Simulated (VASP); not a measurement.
# Li (Pm-3m) in VASP: single point with PBEsol

Aim: the single point of Li with PBEsol.

Everything below comes from runs of VASP 6.6.1. Logs are shortened: lines on timing, memory, paths and dates and some standing lists are left out, and cuts for length are marked.

## Step 1: The cell of the first run

It takes space group Pm-3m (No. 221, cubic). The conventional cell has a = 2.778 Å, b = 2.778 Å, c = 2.778 Å, α = 90.00°, β = 90.00°, γ = 90.00°. Li (site symmetry m-3m) has 6 Li at 2.78 Å within 3.7 Å.

This isn't the form of Li at room conditions, which is bcc.

## Step 2: Single point, PBEsol

Contents of INCAR:

```
SYSTEM = Li
PREC = Accurate ; ENCUT = 520
EDIFF = 1E-6 ; ISMEAR = 0
SIGMA = 0.15 ; LREAL = .FALSE.
LASPH = .TRUE. ; NELM = 100
ALGO = Fast ; ISIF = 2
LWAVE = .FALSE. ; LCHARG = .FALSE.
GGA = PS ; NBANDS = 8
```

Contents of KPOINTS:

```
Automatic mesh
0
G
  22 22 22
  0 0 0
```

Contents of POSCAR:

```
Li
1.0
   -0.9259839470      1.8519678940      1.8519678940
    1.8519678940     -0.9259839470      1.8519678940
    1.8519678940      1.8519678940     -0.9259839470
Li
1
Direct
    0.0000000000      0.0000000000      0.0000000000
```

Potentials or basis: VASP PAW PBE potentials, release 64 (Li_sv).

Launch:

```
$ cat potpaw_PBE.64/Li_sv/POTCAR > POTCAR
$ mpirun -np 1 vasp_std > vasp.out
```

OUTCAR:

```text
SYSTEM = Li
   PREC = Accurate
   ENCUT = 520
   EDIFF = 1E-6
   ISMEAR = 0
   LREAL = .FALSE.
   LASPH = .TRUE.
   NELM = 100
   ISIF = 2
   GGA = PS

 ion  position               nearest neighbor table
   1  0.000  0.000  0.000-

  LATTYP: Found a simple cubic cell.
 ALAT       =     2.7779518410

  Lattice vectors:

 A1 = (  -0.9259839470,   1.8519678940,   1.8519678940)
 A2 = (   1.8519678940,  -0.9259839470,   1.8519678940)
 A3 = (   1.8519678940,   1.8519678940,  -0.9259839470)

Analysis of symmetry for initial positions (statically):
=====================================================================
 Subroutine PRICEL returns:
 Original cell was already a primitive cell.

 Routine SETGRP: Setting up the symmetry group for a
 simple cubic supercell.

 Subroutine GETGRP returns: Found 48 space group operations
 (whereof 48 operations were pure point group operations)
 out of a pool of 48 trial point group operations.

The static configuration has the point symmetry O_h .

Analysis of symmetry for dynamics (positions and initial velocities):
=====================================================================
 Subroutine PRICEL returns:
 Original cell was already a primitive cell.

 Routine SETGRP: Setting up the symmetry group for a
 simple cubic supercell.

 Subroutine GETGRP returns: Found 48 space group operations
 (whereof 48 operations were pure point group operations)
 out of a pool of 48 trial point group operations.

The dynamic configuration has the point symmetry O_h .

 Subroutine INISYM returns: Found 48 space group operations
 (whereof 48 operations are pure point group operations),
 and found     1 'primitive' translations

----------------------------------------------------------------------------------------

                                     Primitive cell

  volume of cell :      21.4375

  direct lattice vectors                    reciprocal lattice vectors
    -0.925983947  1.851967894  1.851967894    -0.119992481  0.239984962  0.239984962
     1.851967894 -0.925983947  1.851967894     0.239984962 -0.119992481  0.239984962
     1.851967894  1.851967894 -0.925983947     0.239984962  0.239984962 -0.119992481

  length of vectors
     2.777951841  2.777951841  2.777951841     0.359977443  0.359977443  0.359977443

  position of ions in fractional coordinates (direct lattice)
     0.000000000  0.000000000  0.000000000

  ion indices of the primitive-cell ions
   primitive index   ion index
                 1           1

----------------------------------------------------------------------------------------

 KPOINTS: Automatic mesh

Automatic generation of k-mesh.
 Grid dimensions read from file:
 generate k-points for:   22   22   22

 Generating k-lattice:

  Cartesian coordinates                     Fractional coordinates (reciprocal lattice)
    -0.005454204  0.010908407  0.010908407     0.045454545  0.000000000  0.000000000
     0.010908407 -0.005454204  0.010908407     0.000000000  0.045454545  0.000000000
     0.010908407  0.010908407 -0.005454204     0.000000000  0.000000000  0.045454545

  Length of vectors
     0.016362611  0.016362611  0.016362611

  Shift w.r.t. Gamma in fractional coordinates (k-lattice)
     0.000000000  0.000000000  0.000000000

 Subroutine IBZKPT returns following result:
 ===========================================

 Found    364 irreducible k-points:

 Following reciprocal coordinates:
            Coordinates               Weight
  0.000000  0.000000  0.000000      1.000000
  0.045455  0.000000  0.000000      6.000000
  0.090909  0.000000  0.000000      6.000000
  0.136364  0.000000  0.000000      6.000000
  0.181818  0.000000  0.000000      6.000000
  0.227273  0.000000  0.000000      6.000000
[... 16 lines left out ...]
  0.500000  0.045455  0.000000     12.000000
  0.090909  0.090909  0.000000     12.000000
 [... further k-points ...]
   k-points           NKPTS =    364   k-points in BZ     NKDIM =    364   number of bands    NBANDS=      8
   number of dos      NEDOS =    301   number of ions     NIONS =      1
   total plane-waves  NPLWV =  13824
   dimension x,y,z NGX =    24 NGY =   24 NGZ =   24
   dimension x,y,z NGXF=    48 NGYF=   48 NGZF=   48
   ions per type =               1
   NGX,Y,Z   is equivalent  to a cutoff of  14.36, 14.36, 14.36 a.u.
   NGXF,Y,Z  is equivalent  to a cutoff of  28.73, 28.73, 28.73 a.u.
 SYSTEM =  Li
   PREC   = accura    normal or accurate (medium, high low for compatibility)
   ISTART =      0    job   : 0-new  1-cont  2-samecut
   ICHARG =      2    charge: 1-file 2-atom 10-const
   ISPIN  =      1    spin polarized calculation?
   LNONCOLLINEAR =      F non collinear calculations
   LSORBIT =      F    spin-orbit coupling
   LASPH  =      T    aspherical Exc in radial PAW
   ENCUT  =  520.0 eV  38.22 Ry    6.18 a.u.   5.17  5.17  5.17*2*pi/ulx,y,z
   NELM   =    100;   NELMIN=  2; NELMDL= -5     # of ELM steps
   EDIFF  = 0.1E-05   stopping-criterion for ELM
   LREAL  =      F    real-space projection
   EDIFFG = 0.1E-04   stopping-criterion for IOM
   NSW    =      0    number of steps for IOM
   IBRION =     -1    ionic relax: 0-MD 1-quasi-New 2-CG
   NFREE  =      0    steps in history (QN), initial steepest desc. (CG)
   ISIF   =      2    stress and relaxation
   ISYM   =      2    0-nonsym 1-usesym 2-fastsym
   POTIM  = 0.5000    time-step for ionic-motion
   TEBEG  =    0.0;   TEEND  =   0.0 temperature during run
   PSTRESS=    0.0 pullay stress
   NELECT =       3.0000    total number of electrons
   NUPDOWN=      -1.0000    fix difference up-down
   EMIN   =  10.00;   EMAX   =-10.00  energy-range for DOS
   EFERMI =   0.00;   METHOD = LEGACY
   ISMEAR =     0;   SIGMA  =   0.15  broadening in eV -4-tet -1-fermi 0-gaus
   EFERMI_NEDOS =   21; number of points for ismear=-14 and -15
   IALGO  =     68    algorithm
   IMIX   =      4    mixing-type and parameters
     AMIX     =   0.40;   BMIX     =  1.00
     AMIX_MAG =   1.60;   BMIX_MAG =  1.00
  volume/ion in A,a.u.               =      21.44       144.67
  Fermi-wavevector in a.u.,A,eV,Ry     =   0.849944  1.606162  9.828924  0.722406
  Thomas-Fermi vector in A             =   1.965845
   LORBIT       =      0    0 simple, 1 ext, 2 COOP (PROOUT), +10 PAW based schemes
   GGA     = PS    functional components
   LHFCALC =     F    Hartree Fock is set to
   AEXX    =    0.0000 exact exchange contribution
   IVDW    =     0    specifies the selected vdW correction
   LEPSILON=     F    determine dielectric tensor
   LRPA    =     F    only Hartree local field effects (RPA)
 non-spin polarized calculation
 RMM-DIIS sequential band-by-band and
 Gauss-broadening in eV      SIGMA  =   0.15
  energy-cutoff  :      520.00
  volume of cell :       21.44
 maximum number of plane-waves:       597
 NGX is ok and might be reduce to    24

 number of electron       3.0000012 magnetization

 Free energy of the ion-electron system (eV)
  ---------------------------------------------------
  ext. energy  EPLUGINS =         0.00000000
  ---------------------------------------------------
  free energy    TOTEN  =        -1.84738320 eV

  energy without entropy =       -1.84285399  energy(sigma->0) =       -1.84511860

 E-fermi :   0.4429     XC(G=0):  -6.8809

 val. band max:        0.4378549833   @ k =   0.5000   0.1818   0.0455
 cond. band min:       0.4544214805   @ k =   0.3182   0.2727   0.2273
 fundamental gap:      0.0165664972
 Fermi energy:         0.4428850020

 k-point     1 :       0.0000    0.0000    0.0000
  band No.  band energies     occupation
      1     -45.8112      2.00000
      2      -2.9767      2.00000
      3      12.0098      0.00000
      4      12.0098      0.00000
      5      12.0098      0.00000
      6      14.3146      0.00000
      7      14.3146      0.00000
      8      20.2362      0.00000

 k-point     2 :       0.0455    0.0000    0.0000
  band No.  band energies     occupation
      1     -45.8109      2.00000
      2      -2.9465      2.00000
      3      11.3521      0.00000
      4      12.0449      0.00000
      5      12.0449      0.00000
      6      14.3540      0.00000
      7      15.0140      0.00000
      8      20.2195      0.00000

 k-point     3 :       0.0909    0.0000    0.0000
  band No.  band energies     occupation
      1     -45.8097      2.00000
      2      -2.8559      2.00000
      3      10.1902      0.00000
      4      12.1499      0.00000
      5      12.1499      0.00000
      6      14.4722      0.00000
      7      16.2816      0.00000
      8      20.1925      0.00000

 k-point     4 :       0.1364    0.0000    0.0000
  band No.  band energies     occupation
      1     -45.8079      2.00000
      2      -2.7056      2.00000
      3       8.9821      0.00000
      4      12.3235      0.00000
      5      12.3235      0.00000
      6      14.6688      0.00000
      7      17.5602      0.00000
      8      20.2495      0.00000

 k-point     5 :       0.1818    0.0000    0.0000
  band No.  band energies     occupation
      1     -45.8057      2.00000
      2      -2.4966      2.00000
      3       7.8103      0.00000
      4      12.5629      0.00000
      5      12.5629      0.00000
      6      14.9433      0.00000
      7      18.4545      0.00000
      8      20.6940      0.00000
[... 177 lines left out ...]
 k-point    22 :       0.4545    0.0455    0.0000
  band No.  band energies     occupation
      1     -45.7926      2.00000
      2      -0.3346      2.00000
      3       2.5614      0.00000
      4      14.3265      0.00000
      5      14.7462      0.00000
      6      17.4058      0.00000
      7      18.3541      0.00000
      8      19.6184      0.00000

 k-point    23 :       0.5000    0.0455    0.0000
  band No.  band energies     occupation
      1     -45.7922      2.00000
      2      -0.1809      2.00000
      3       2.3422      0.00000
      4      14.4655      0.00000
      5      14.8602      0.00000
      6      17.2918      0.00000
      7      18.6795      0.00000
      8      19.3353      0.00000

 k-point    24 :       0.0909    0.0909    0.0000
  band No.  band energies     occupation
      1     -45.8082      2.00000
      2      -2.7344      2.00000
      3       9.8155      0.00000
      4      10.9764      0.00000
      5      12.2899      0.00000
      6      15.6630      0.00000
      7      17.1047      0.00000
      8      20.0636      0.00000

 [... further k-points ...]

------------------------ aborting loop because EDIFF is reached ----------------------------------------

  FORCE on cell =-STRESS in cart. coord.  units (eV):
  Direction    XX          YY          ZZ          XY          YZ          ZX
  --------------------------------------------------------------------------------------
  -------------------------------------------------------------------------------------
  Total       -0.0885121     -0.0885121     -0.0885121     -0.0000000     -0.0000000     -0.0000000
  in kB       -6.6151394     -6.6151394     -6.6151394     -0.0000000     -0.0000000     -0.0000000
  external PRESSURE =      -6.6151394 kB  Pullay stress =       0.0000000 kB

 VOLUME and BASIS-vectors are now :
 -----------------------------------------------------------------------------
  energy-cutoff  :      520.00
  volume of cell :       21.44
      direct lattice vectors                 reciprocal lattice vectors
    -0.925983947  1.851967894  1.851967894    -0.119992481  0.239984962  0.239984962
     1.851967894 -0.925983947  1.851967894     0.239984962 -0.119992481  0.239984962
     1.851967894  1.851967894 -0.925983947     0.239984962  0.239984962 -0.119992481

 POSITION                                       TOTAL-FORCE (eV/Angst)
 -----------------------------------------------------------------------------------
      0.00000      0.00000      0.00000         0.000000     -0.000000     -0.000000
 -----------------------------------------------------------------------------------
    total drift:                                0.000000      0.000000     -0.000000

  FREE ENERGIE OF THE ION-ELECTRON SYSTEM (eV)
  ---------------------------------------------------
  free  energy   TOTEN  =        -1.8473831999 eV

  energy  without entropy=       -1.8428539946  energy(sigma->0) =       -1.84511860
```

It took 29 s on 1 thread of Intel Xeon Platinum 8375C at 2.90GHz (Ice Lake), shared host; peak memory 0.16 GiB.

Results:

```yaml
Free_energy: -1.8474 eV
Band_gap_on_the_k_mesh: zero (an odd number of electrons rules out a gap without spin polarisation)
```

Caveat: the cutoff is under 1.25 times the usual one of these potentials, so pressure, stress and relaxed cells hold a basis-set (Pulay) error; the PAW data sets were made with another functional, which shifts forces and pressure a little.
